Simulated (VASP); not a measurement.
# WS2 in VASP: single point with HSE06

Aim: the single point of WS2 with HSE06.

Program: VASP 6.6.1. These are calculated values, not measurements. Logs are shortened: lines on timing, memory, paths and dates and some standing lists are left out, and cuts for length are marked.

### Step 1. The cell of the first run

The cell holds a slab with vacuum, 3 atoms: a = 3.180 Å, b = 3.180 Å, c = 30.833 Å, α = 90.00°, β = 90.00°, γ = 120.00°.

### Step 2. Single point, HSE06

POSCAR reads:

```
WS2
1.0
    3.1803123180      0.0000000000      0.0000000000
   -1.5901561590      2.7542312593      0.0000000000
    0.0000000000      0.0000000000     30.8325707176
W S
1 2
Direct
    0.3333333333      0.6666666667      0.2918991116
    0.6666666667      0.3333333333      0.3424814092
    0.6666666667      0.3333333333      0.2413168140
```

INCAR.step1 reads:

```
SYSTEM = WS2
  PREC = Accurate
  ENCUT = 520
  EDIFF = 1E-5
  ISMEAR = 0
  SIGMA = 0.01
  LREAL = .FALSE.
  LASPH = .TRUE.
  NELM = 80
  ALGO = Normal
  ISIF = 2
  LWAVE = .TRUE.
  LCHARG = .FALSE.
  LDIPOL = .TRUE.
  IDIPOL = 3
  DIPOL = 0.5 0.5 0.292
  GGA = PE
  NBANDS = 20
```

INCAR.step2 reads:

```
SYSTEM = WS2
  PREC = Accurate
  ENCUT = 520
  EDIFF = 1E-6
  ISMEAR = 0
  SIGMA = 0.01
  LREAL = .FALSE.
  LASPH = .TRUE.
  NELM = 80
  ALGO = Normal
  ISIF = 2
  LWAVE = .FALSE.
  LCHARG = .FALSE.
  LDIPOL = .TRUE.
  IDIPOL = 3
  DIPOL = 0.5 0.5 0.292
  GGA = PE
  LHFCALC = .TRUE.
  HFSCREEN = 0.2079
  PRECFOCK = Normal
  ISTART = 1
  NBANDS = 20
```

KPOINTS reads:

```
Automatic mesh
0
G
  6 6 1
  0 0 0
```

Potentials or basis: VASP PAW PBE potentials, release 64 (W_sv, S).

On the command line:

```
cat potpaw_PBE.64/W_sv/POTCAR potpaw_PBE.64/S/POTCAR > POTCAR
cp INCAR.step1 INCAR
mpirun -np 1 vasp_std > vasp.out
cp INCAR.step2 INCAR
mpirun -np 1 vasp_std > vasp.out
```

OUTCAR:

```text
SYSTEM = WS2
   PREC = Accurate
   ENCUT = 520
   EDIFF = 1E-6
   ISMEAR = 0
   LREAL = .FALSE.
   LASPH = .TRUE.
   NELM = 80
   ISIF = 2
   GGA = PE
   LHFCALC = .TRUE.
   HFSCREEN = 0.2079
   PRECFOCK = Normal
   ISTART = 1

 ion  position               nearest neighbor table
   1  0.333  0.667  0.292-   2 2.41   3 2.41   2 2.41   3 2.41   2 2.41   3 2.41
   2  0.667  0.333  0.342-   1 2.41   1 2.41   1 2.41
   3  0.667  0.333  0.241-   1 2.41   1 2.41   1 2.41

  LATTYP: Found a hexagonal cell.
 ALAT       =     3.1803123180
 C/A-ratio  =     9.6948247954

  Lattice vectors:

 A1 = (   3.1803123180,   0.0000000000,   0.0000000000)
 A2 = (  -1.5901561590,   2.7542312593,   0.0000000000)
 A3 = (   0.0000000000,   0.0000000000,  30.8325707176)

Analysis of symmetry for initial positions (statically):
=====================================================================
 Subroutine PRICEL returns:
 Original cell was already a primitive cell.

 Routine SETGRP: Setting up the symmetry group for a
 hexagonal supercell.

 Subroutine GETGRP returns: Found 12 space group operations
 (whereof  6 operations were pure point group operations)
 out of a pool of 24 trial point group operations.

The static configuration has the point symmetry C_3v.
 The point group associated with its full space group is D_3h.

Analysis of symmetry for dynamics (positions and initial velocities):
=====================================================================
 Subroutine PRICEL returns:
 Original cell was already a primitive cell.

 Routine SETGRP: Setting up the symmetry group for a
 hexagonal supercell.

 Subroutine GETGRP returns: Found 12 space group operations
 (whereof  6 operations were pure point group operations)
 out of a pool of 24 trial point group operations.

The dynamic configuration has the point symmetry C_3v.
 The point group associated with its full space group is D_3h.

 Subroutine INISYM returns: Found 12 space group operations
 (whereof  6 operations are pure point group operations),
 and found     1 'primitive' translations

----------------------------------------------------------------------------------------

                                     Primitive cell

  volume of cell :     270.0722

  direct lattice vectors                    reciprocal lattice vectors
     3.180312318  0.000000000  0.000000000     0.314434527  0.181538859  0.000000000
    -1.590156159  2.754231259  0.000000000     0.000000000  0.363077718  0.000000000
     0.000000000  0.000000000 30.832570718     0.000000000  0.000000000  0.032433235

  length of vectors
     3.180312318  3.180312318 30.832570718     0.363077718  0.363077718  0.032433235

  position of ions in fractional coordinates (direct lattice)
     0.333333333  0.666666667  0.291899112
     0.666666667  0.333333333  0.342481409
     0.666666667  0.333333333  0.241316814

  ion indices of the primitive-cell ions
   primitive index   ion index
                 1           1
                 2           2
                 3           3

----------------------------------------------------------------------------------------

 KPOINTS: Automatic mesh

Automatic generation of k-mesh.
 Grid dimensions read from file:
 generate k-points for:    6    6    1

 Generating k-lattice:

  Cartesian coordinates                     Fractional coordinates (reciprocal lattice)
     0.052405755  0.030256476  0.000000000     0.166666667 -0.000000000  0.000000000
     0.000000000  0.060512953  0.000000000     0.000000000  0.166666667  0.000000000
     0.000000000  0.000000000  0.032433235     0.000000000  0.000000000  1.000000000

  Length of vectors
     0.060512953  0.060512953  0.032433235

  Shift w.r.t. Gamma in fractional coordinates (k-lattice)
     0.000000000  0.000000000  0.000000000

 Subroutine IBZKPT returns following result:
 ===========================================

 Found      7 irreducible k-points:

 Following reciprocal coordinates:
            Coordinates               Weight
  0.000000  0.000000  0.000000      1.000000
  0.166667  0.000000  0.000000      6.000000
  0.333333 -0.000000  0.000000      6.000000
  0.500000  0.000000  0.000000      3.000000
  0.166667  0.166667  0.000000      6.000000
  0.333333  0.166667  0.000000     12.000000
  0.333333  0.333333  0.000000      2.000000
   k-points           NKPTS =      7   k-points in BZ     NKDIM =     36   number of bands    NBANDS=     20
   number of dos      NEDOS =    301   number of ions     NIONS =      3
   total plane-waves  NPLWV = 138240
   dimension x,y,z NGX =    24 NGY =   24 NGZ =  240
   dimension x,y,z NGXF=    48 NGYF=   48 NGZF=  480
   ions per type =               1   2
   NGX,Y,Z   is equivalent  to a cutoff of  12.55, 12.55, 12.94 a.u.
   NGXF,Y,Z  is equivalent  to a cutoff of  25.09, 25.09, 25.88 a.u.
 SYSTEM =  WS2
   PREC   = accura    normal or accurate (medium, high low for compatibility)
   ISTART =      1    job   : 0-new  1-cont  2-samecut
   ICHARG =      0    charge: 1-file 2-atom 10-const
   ISPIN  =      1    spin polarized calculation?
   LNONCOLLINEAR =      F non collinear calculations
   LSORBIT =      F    spin-orbit coupling
   LASPH  =      T    aspherical Exc in radial PAW
   ENCUT  =  520.0 eV  38.22 Ry    6.18 a.u.   5.91  5.91 57.33*2*pi/ulx,y,z
   NELM   =     80;   NELMIN=  2; NELMDL=  0     # of ELM steps
   EDIFF  = 0.1E-05   stopping-criterion for ELM
   LREAL  =      F    real-space projection
   EDIFFG = 0.1E-04   stopping-criterion for IOM
   NSW    =      0    number of steps for IOM
   IBRION =     -1    ionic relax: 0-MD 1-quasi-New 2-CG
   NFREE  =      0    steps in history (QN), initial steepest desc. (CG)
   ISIF   =      2    stress and relaxation
   ISYM   =      3    0-nonsym 1-usesym 2-fastsym
   POTIM  = 0.5000    time-step for ionic-motion
   TEBEG  =    0.0;   TEEND  =   0.0 temperature during run
   PSTRESS=    0.0 pullay stress
   NELECT =      26.0000    total number of electrons
   NUPDOWN=      -1.0000    fix difference up-down
   EMIN   =  10.00;   EMAX   =-10.00  energy-range for DOS
   EFERMI =   0.00;   METHOD = LEGACY
   ISMEAR =     0;   SIGMA  =   0.01  broadening in eV -4-tet -1-fermi 0-gaus
   EFERMI_NEDOS =   21; number of points for ismear=-14 and -15
   IALGO  =     38    algorithm
   IMIX   =      1    mixing-type and parameters
     AMIX     =   0.40;   BMIX     =  1.00
     AMIX_MAG =   1.60;   BMIX_MAG =  1.00
  volume/ion in A,a.u.               =      90.02       607.51
  Fermi-wavevector in a.u.,A,eV,Ry     =   0.750308  1.417876  7.659555  0.562961
  Thomas-Fermi vector in A             =   1.847028
   LORBIT       =      0    0 simple, 1 ext, 2 COOP (PROOUT), +10 PAW based schemes
   GGA     = PE    functional components
   LHFCALC =     T    Hartree Fock is set to
   PRECFOCK=normal    Normal, Fast or Accurate (Low or Medium for compatibility)
   ENCUT4O =  -1.0   cutoff for four orbital integrals eV
   NKREDX  =     1    reduce k-point grid by
   NKREDY  =     1    reduce k-point grid by
   NKREDZ  =     1    reduce k-point grid by
   AEXX    =    0.2500 exact exchange contribution
   HFSCREEN=    0.2079 screening length (either q_TF or 0.3 A-1)
   HFSCREENC=   0.2079 screening length for correlation (either q_TF or 0.3 A-1)
   ENCUTFOCK=  -1.0 apply spherical cutoff to Coloumb kernel
   IVDW    =     0    specifies the selected vdW correction
   LEPSILON=     F    determine dielectric tensor
   LRPA    =     F    only Hartree local field effects (RPA)
 non-spin polarized calculation
 Gauss-broadening in eV      SIGMA  =   0.01
  energy-cutoff  :      520.00
  volume of cell :      270.07
 maximum number of plane-waves:      7304
 NGX is ok and might be reduce to    24
  NGX = 18; NGY = 18; NGZ =180

 number of electron      26.0000000 magnetization

 dipolmoment           0.000000      0.000000      0.000001 electrons x Angstroem

 Free energy of the ion-electron system (eV)
  ---------------------------------------------------
  ext. energy  EPLUGINS =         0.00000000
  ---------------------------------------------------
  free energy    TOTEN  =       -28.11202719 eV

  energy without entropy =      -28.11202719  energy(sigma->0) =      -28.11202719

 E-fermi :  -3.4851     XC(G=0):  -2.0575

 val. band max:       -3.6199016390   @ k =   0.3333   0.3333   0.0000
 cond. band min:      -1.3317663968   @ k =   0.3333   0.3333   0.0000
 fundamental gap:      2.2881352422
 Fermi energy:        -3.4851401599

 k-point     1 :       0.0000    0.0000    0.0000
  band No.  band energies     occupation
      1     -81.6538      2.00000
      2     -44.4383      2.00000
      3     -44.2440      2.00000
      4     -44.2440      2.00000
      5     -20.0679      2.00000
      6     -18.2437      2.00000
[... 12 lines left out ...]
     19       2.2750      0.00000
     20       2.5510      0.00000

 k-point     2 :       0.1667    0.0000    0.0000
  band No.  band energies     occupation
      1     -81.6482      2.00000
      2     -44.4193      2.00000
      3     -44.3507      2.00000
      4     -44.2687      2.00000
      5     -19.5810      2.00000
      6     -18.0711      2.00000
[... 12 lines left out ...]
     19       2.8264      0.00000
     20       3.1488      0.00000

 k-point     3 :       0.3333   -0.0000    0.0000
  band No.  band energies     occupation
      1     -81.6372      2.00000
      2     -44.5590      2.00000
      3     -44.3808      2.00000
      4     -44.3179      2.00000
      5     -18.4435      2.00000
      6     -17.6775      2.00000
[... 12 lines left out ...]
     19       4.2316      0.00000
     20       4.5017      0.00000

 k-point     4 :       0.5000    0.0000    0.0000
  band No.  band energies     occupation
      1     -81.6317      2.00000
      2     -44.6609      2.00000
      3     -44.3614      2.00000
      4     -44.3424      2.00000
      5     -17.7301      2.00000
      6     -17.4476      2.00000
[... 12 lines left out ...]
     19       4.9242      0.00000
     20       5.2222      0.00000

 k-point     5 :       0.1667    0.1667    0.0000
  band No.  band energies     occupation
      1     -81.6400      2.00000
      2     -44.4877      2.00000
      3     -44.3905      2.00000
      4     -44.3259      2.00000
      5     -18.7579      2.00000
      6     -17.7791      2.00000
[... 12 lines left out ...]
     19       3.8708      0.00000
     20       4.2408      0.00000

 k-point     6 :       0.3333    0.1667    0.0000
  band No.  band energies     occupation
      1     -81.6317      2.00000
      2     -44.6080      2.00000
      3     -44.3967      2.00000
      4     -44.3616      2.00000
      5     -17.7540      2.00000
      6     -17.4265      2.00000
[... 12 lines left out ...]
     19       5.4389      0.00000
     20       5.5835      0.00000

 k-point     7 :       0.3333    0.3333    0.0000
  band No.  band energies     occupation
      1     -81.6289      2.00000
      2     -44.5462      2.00000
      3     -44.5228      2.00000
      4     -44.3521      2.00000
      5     -17.3800      2.00000
      6     -17.2683      2.00000
[... 12 lines left out ...]
     19       4.3181      0.00000
     20       6.5810      0.00000

------------------------ aborting loop because EDIFF is reached ----------------------------------------

 vacuum level on the upper side and lower side of the slab       (xc-potential included)         0.000         0.000

  FORCE on cell =-STRESS in cart. coord.  units (eV):
  Direction    XX          YY          ZZ          XY          YZ          ZX
  --------------------------------------------------------------------------------------
  -------------------------------------------------------------------------------------
  Total       -1.1144955     -1.1144955     -0.8329590      0.0000000      0.0000000      0.0000000
  in kB       -6.6116368     -6.6116368     -4.9414489      0.0000000      0.0000000      0.0000000
  external PRESSURE =      -6.0549075 kB  Pullay stress =       0.0000000 kB

 VOLUME and BASIS-vectors are now :
 -----------------------------------------------------------------------------
  energy-cutoff  :      520.00
  volume of cell :      270.07
      direct lattice vectors                 reciprocal lattice vectors
     3.180312318  0.000000000  0.000000000     0.314434527  0.181538859  0.000000000
    -1.590156159  2.754231259  0.000000000     0.000000000  0.363077718  0.000000000
     0.000000000  0.000000000 30.832570718     0.000000000  0.000000000  0.032433235

 POSITION                                       TOTAL-FORCE (eV/Angst)
 -----------------------------------------------------------------------------------
     -0.00000      1.83615      9.00000        -0.000000      0.000000      0.000000
      1.59016      0.91808     10.55958         0.000000     -0.000000     -0.255724
      1.59016      0.91808      7.44042         0.000000     -0.000000      0.255724
 -----------------------------------------------------------------------------------
    total drift:                               -0.000002      0.000001     -0.000006

  FREE ENERGIE OF THE ION-ELECTRON SYSTEM (eV)
  ---------------------------------------------------
  free  energy   TOTEN  =       -28.1120271869 eV

  energy  without entropy=      -28.1120271869  energy(sigma->0) =      -28.11202719

 vacuum level on the upper side and lower side of the slab         2.471         2.471
```

Run time: 77 min. Hardware: 1 thread of Intel Xeon 8259CL, shared host; peak memory 0.49 GiB.

What came out:

| Property | Result |
| --- | --- |
| Free energy | -28.1120 eV |
| Largest force | 0.256 eV/Å |
| Band gap on the k mesh | 2.29 eV |

Forces in eV/Å, atoms in the order of the input:
```
W    0.000  0.000  0.000
S    0.000  0.000 -0.256
S    0.000  0.000  0.256
```

Levels at points of the mesh, in eV from the valence-band top:
| k point | band 11 | band 12 | band 13 | band 14 | band 15 | band 16 |
| --- | --- | --- | --- | --- | --- | --- |
| (0.00, 0.00, 0.00) | -1.89 | -1.89 | -0.04 | 3.62 | 3.62 | 3.78 |
| (0.50, 0.00, 0.00) | -2.52 | -1.57 | -1.14 | 3.54 | 4.04 | 4.91 |

Caveat: the PAW data sets were made with another functional, which shifts forces and pressure a little; spin-orbit coupling is left out, which moves the levels of the heavy elements.
